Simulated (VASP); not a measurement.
Here is a VASP 6.6.1 calculation.

INCAR

```
ALGO = Normal
EDIFF = 1E-6
ENCUT = 500
GGA = PE
GGA_COMPAT = False
ISIF = 2
ISMEAR = -1
LASPH = True
LCHARG = False
LREAL = False
LWAVE = False
NBANDS = 15
NELM = 120
PREC = Accurate
SIGMA = 0.05
```

The input KPOINTS:

```
k-points
0
Gamma
  8 8 8
```

The input POSCAR:

```
PtSe
1.0
    0.0000000000      2.9754411125      2.9754411125
    2.9754411125      0.0000000000      2.9754411125
    2.9754411125      2.9754411125      0.0000000000
Pt Se
1 1
Direct
    0.0000000000      0.0000000000      0.0000000000
    0.2500000000      0.2500000000      0.2500000000
```

Potentials or basis: VASP PAW PBE potentials, release 64 (Pt, Se).

The run is started by

```console
$ cat potpaw_PBE.64/Pt/POTCAR potpaw_PBE.64/Se/POTCAR > POTCAR
$ mpirun -np 1 vasp_std > vasp.out
```

(1) Predict the band gap on the k mesh.

(2) Estimate the pressure.

Answers

(1) zero (bands 8 and 9 overlap by 2.88 eV).

(2) -8.8 GPa.

Caveat: the cell stands under tension; spin-orbit coupling is left out, which moves the levels of the heavy elements.

The PBE single point behind this (2 atoms in its input) needed 13 s of wall time on one MPI rank of Intel Xeon 8481C. The host was shared with other jobs.
